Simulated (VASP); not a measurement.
Write the native input for VASP 6.6.1 that does the following.

| Quantity | Value |
| --- | --- |
| Task | single point |
| Functional | PBE |
| Potentials or basis | VASP PAW PBE potentials, release 64 (Mn_pv, S) |
| Cutoff | 520 eV |
| k mesh | 10 × 10 × 10 |
| Occupations | gaussian, width 0.05 eV |
| Spin | no spin polarisation |
| Dipole correction | no |
| Further INCAR settings | ALGO = Normal; EDIFF = 1e-06; NBANDS = 16 |

The structure of MnS lies in POSCAR:

```
MnS
1.0
    0.0000000000      2.5052354505      2.5052354505
    2.5052354505      0.0000000000      2.5052354505
    2.5052354505      2.5052354505      0.0000000000
Mn S
1 1
Direct
    0.0000000000      0.0000000000      0.0000000000
    0.2500000000      0.2500000000      0.2500000000
```

One way to write it, as run:

INCAR

```
SYSTEM = MnS
PREC = Accurate ; ENCUT = 520
EDIFF = 1E-6 ; ISMEAR = 0
SIGMA = 0.05 ; LREAL = .FALSE.
LASPH = .TRUE. ; NELM = 100
ALGO = Normal ; ISIF = 2
LWAVE = .FALSE. ; LCHARG = .FALSE.
GGA = PE ; NBANDS = 16
```

KPOINTS

```
regular mesh
0
G
  10 10 10
  0 0 0
```

Potentials or basis: VASP PAW PBE potentials, release 64 (Mn_pv, S).

The run is started by

```sh
$ cat potpaw_PBE.64/Mn_pv/POTCAR potpaw_PBE.64/S/POTCAR > POTCAR
$ mpirun -np 1 vasp_std > vasp.out
```

Results of the run:

- Pressure: -2.3 GPa
- Band gap on the k mesh: zero (an odd number of electrons rules out a gap without spin polarisation)

Caveat: the run has no spin polarisation; semilocal functionals often make such compounds metallic where correlation or magnetic order opens a gap, which also shifts bond lengths.

Wall time 24 s on 1 thread of Intel(R) Xeon(R) Platinum 8259CL CPU @ 2.50GHz (Skylake/Cascade Lake) (shared host), peak memory 0.16 GiB.
